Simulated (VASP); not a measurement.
A run of VASP 6.6.1:

File INCAR:

```
  PREC = Accurate
  ENCUT = 520
  EDIFF = 1E-6
  ISMEAR = 0
  SIGMA = 0.1
  LREAL = False
  LASPH = True
  NELM = 60
  ALGO = Fast
  ISIF = 2
  LWAVE = False
  LCHARG = False
  NBANDS = 64
  KPAR = 4
```

Contents of KPOINTS:

```
regular mesh
0
Gamma
  6 10 4
```

POSCAR

```
Te2Mo
1.0
    6.2931562496      0.0000000000     -0.0789557758
    0.0000000000      3.4388338389      0.0000000000
   -0.7313141062      0.0000000000     13.3462663255
Te Mo
8 4
Direct
    0.4126374781      0.0000000000      0.8951850978
    0.5873625219      0.5000000000      0.1048149022
    0.9048323805      0.5000000000      0.8469791077
    0.0951676195      0.0000000000      0.1530208923
    0.4428821742      0.5000000000      0.6524330164
    0.5571178258      0.0000000000      0.3475669836
    0.9446665876      0.0000000000      0.6051588817
    0.0553334124      0.5000000000      0.3948411183
    0.8180892754      0.0000000000      0.9921465116
    0.1819107246      0.5000000000      0.0078534884
    0.6802593108      0.5000000000      0.4934907620
    0.3197406892      0.0000000000      0.5065092380
```

Potentials or basis: VASP PAW LDA potentials, release 64 (Te, Mo_sv).

Command:

```console
$ cat potpaw_LDA.64/Te/POTCAR potpaw_LDA.64/Mo_sv/POTCAR > POTCAR
$ mpirun -np 4 vasp_std > vasp.out
```

Hardware: 4 MPI ranks on Oxide Virtual Turin-like Processor (shared host).

Estimate the wall time of this run.

Run time: 18 min on 4 MPI ranks on Oxide Virtual Turin-like Processor, with other jobs on the host, peak memory 1.1 GiB a rank. Counts: scf iterations 16, k points 84.
